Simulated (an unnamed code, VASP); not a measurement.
LaB6: VASP beside the unnamed code

```xyz
7
Lattice="4.1523 0.0000 0.0000 0.0000 4.1523 0.0000 0.0000 0.0000 4.1523" Properties=species:S:1:pos:R:3 pbc="T T T"
La    0.0000    0.0000    0.0000
B     0.8308    2.0762    2.0762
B     3.3216    2.0762    2.0762
B     2.0762    2.0762    0.8308
B     2.0762    2.0762    3.3216
B     2.0762    0.8308    2.0762
B     2.0762    3.3216    2.0762
```

Alike in both runs: task single point; functional r2SCAN; k mesh 12 × 12 × 12; occupations fermi-dirac, width 0.025 eV; no spin polarisation.

```csv
,VASP,unnamed code
version,VASP 6.6.1,unnamed code
potentials or method,"VASP PAW PBE potentials, release 64 (La, B)","scalar-relativistic, plane waves, PAW"
plane-wave cutoff (eV),520,500
valence electrons in the cell,29,29
```

The unnamed code gave:

```
pressure (GPa)                     : 0.0
rms of the force components (eV/Å) : 0.008
```

Problem. Estimate VASP's values.

Solution. Pressure (GPa): 0.0; rms of the force components (eV/Å): 0.020.

VASP's potentials were made for PBE, not for r2SCAN. Atom by atom the forces differ by 0.012 eV/Å (rms over components).

Spin-orbit coupling is off throughout.

How long it took:

|  | VASP | unnamed code |
| --- | --- | --- |
| wall time | not given | 4.8 s |
| run on | 1 core | 4 threads |
| processor | Intel Xeon 6975P-C (Granite Rapids) | Arm Neoverse V2 |
| launch command | `mpirun -np 1 vasp_std > vasp.out` | `dft run input.yaml --threads 4 --pin off --max-ram 8192MiB --backend cpu --events-out ev --progress --plain --runs-dir out` |

Each run was timed once on a host shared with other jobs, which can slow it. A time includes anything else that the run computed. The unnamed code was a development build.
